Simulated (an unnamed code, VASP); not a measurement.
## Two plane-wave programs on Si

```
Si
1.0
     0.02113    2.71069    2.68956
     2.71069    0.02113    2.68956
     2.73183    2.73183    0.00000
Si
2
Cartesian
  0.0000 0.0000 0.0060
  1.3659 1.3659 1.3387
```

Change from the starting cell: strained cell.

Alike in both runs: functional PBEsol; k mesh 10 × 10 × 10; occupations gaussian, width 0.02 eV; no spin polarisation.

The unnamed code relaxed the structure, and its values are those at the end. VASP's run is a single point on that final structure, the one shown.

```csv
,VASP,unnamed code
version,VASP 6.6.1,unnamed code
potentials or method,"VASP PAW PBE potentials, release 64 (Si)","scalar-relativistic, plane waves, PAW"
plane-wave cutoff (eV),500,600
valence electrons in the cell,8,8
```

```tsv
	VASP	unnamed code	unnamed code less VASP
gap on the k mesh at the Fermi level (eV)	0.32	0.33	+0.007
least direct gap on the mesh (eV)	2.39	2.39	+0.003
pressure (GPa)	1.5	1.4	-0.13
```

VASP's potentials were made for PBE, not for PBEsol, and the unnamed code warns of the same on its side. The unnamed code's warnings: stress scf threshold loose.

Run times:

- unnamed code: 3.4 s of wall time on 4 threads of an AMD EPYC 7R43 (Zen 3), started by `dft run input.yaml --threads 4 --pin off --max-ram 10240MiB --backend cpu --events-out ev --progress --plain --runs-dir out`.

Each time is that of a single run on a host shared with other jobs, which can slow it. The unnamed code's time covers its whole relaxation, of 2 steps. The unnamed code was a development build. These times show the scale of the cost.
